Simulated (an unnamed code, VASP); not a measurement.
One calculation of CuI, two programs

```
Cu I
1.0
     4.38868    0.00000    0.00000
    -2.19434    3.80071    0.00000
     0.00000    0.00000    8.20258
Cu I
2 2
Direct
  0.33333 0.66667 0.25000
  0.66667 0.33333 0.75000
  0.33333 0.66667 0.75000
  0.66667 0.33333 0.25000
```

Alike in both runs: functional PBE; k mesh 6 × 6 × 4; occupations gaussian, width 0.02 eV; no spin polarisation.

The unnamed code relaxed the structure, and its values are those at the end. VASP's run is a single point on that final structure, the one shown.

```csv
,VASP,unnamed code
version,VASP 6.6.1,unnamed code
potentials or method,"VASP PAW PBE potentials, release 64 (Cu, I)","scalar-relativistic, plane waves, PAW"
plane-wave cutoff (eV),600,420
valence electrons in the cell,36,72
```

|  | VASP | unnamed code | unnamed code less VASP |
| --- | --- | --- | --- |
| gap on the k mesh at the Fermi level (eV) | 1.17 | 1.15 | -0.016 |
| least direct gap on the mesh (eV) | 1.17 | 1.15 | -0.016 |
| pressure (GPa) | 0.0 | 0.0 | -0.01 |

The functional is the same, so the differences come from potentials, cutoffs and numerics. VASP's potentials hold 36 valence electrons a cell and the unnamed code's 72, so a difference there can come from the potentials and not from the codes.

Spin-orbit coupling is off throughout.

Time and hardware:

|  | unnamed code | VASP |
| --- | --- | --- |
| wall time | 13 s | not given |
| run on | 1 thread | 1 core |
| processor | Intel Xeon 6975P-C (Granite Rapids) | virtual AMD Turin |
| launch command | `dft run input.yaml --threads 1 --pin off --max-ram 2560MiB --backend cpu --events-out ev --progress --plain --runs-dir out` | `mpirun -np 1 vasp_std > vasp.out` |

Each run was timed once on a shared host, so it is rough. The unnamed code's time covers its whole relaxation, of 3 steps. The unnamed code was a development build. These times show the scale of the cost.
